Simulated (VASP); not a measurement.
WSe, 4 atoms in the cell. It takes space group P6_3/mmc (No. 194, hexagonal). Conventional cell: a = 3.104 Å, b = 3.104 Å, c = 7.637 Å, α = 90.00°, β = 90.00°, γ = 120.00°. W (site symmetry -3m) has 6 Se at 2.62 Å and 6 W at 3.10 Å within 3.5 Å. Within 3.5 Å of Se (site symmetry -6m2) lie 6 W at 2.62 Å and 6 Se at 3.10 Å. 

| Item | Value |
| --- | --- |
| Program | VASP 6.6.1 |
| Task | single point |
| Functional | PBEsol |
| Potentials or basis | VASP PAW PBE potentials, release 64 (W_sv, Se) |
| Cutoff | 520 eV |
| k mesh | 18 × 18 × 6 |
| Occupations | gaussian, width 0.1 eV |
| Spin | collinear spin |
| Starting moments | [2.5, 2.5, 0.0, 0.0] μB |
| Dipole correction | no |
| Further INCAR settings | ALGO = Normal; EDIFF = 1e-06; NBANDS = 32 |

Potentials or basis: VASP PAW PBE potentials, release 64 (W_sv, Se).

Launch:

```console
$ cat potpaw_PBE.64/W_sv/POTCAR potpaw_PBE.64/Se/POTCAR > POTCAR
$ mpirun -np 1 vasp_std > vasp.out
```

Hardware: 1 thread of Oxide Virtual Turin-like Processor, on a shared host.

Question: Estimate the wall time of this run.

Answer: It took 9.2 min on 1 thread of Oxide Virtual Turin-like Processor (shared host), peak memory 0.48 GiB. Counts: scf iterations 14, k points 148.
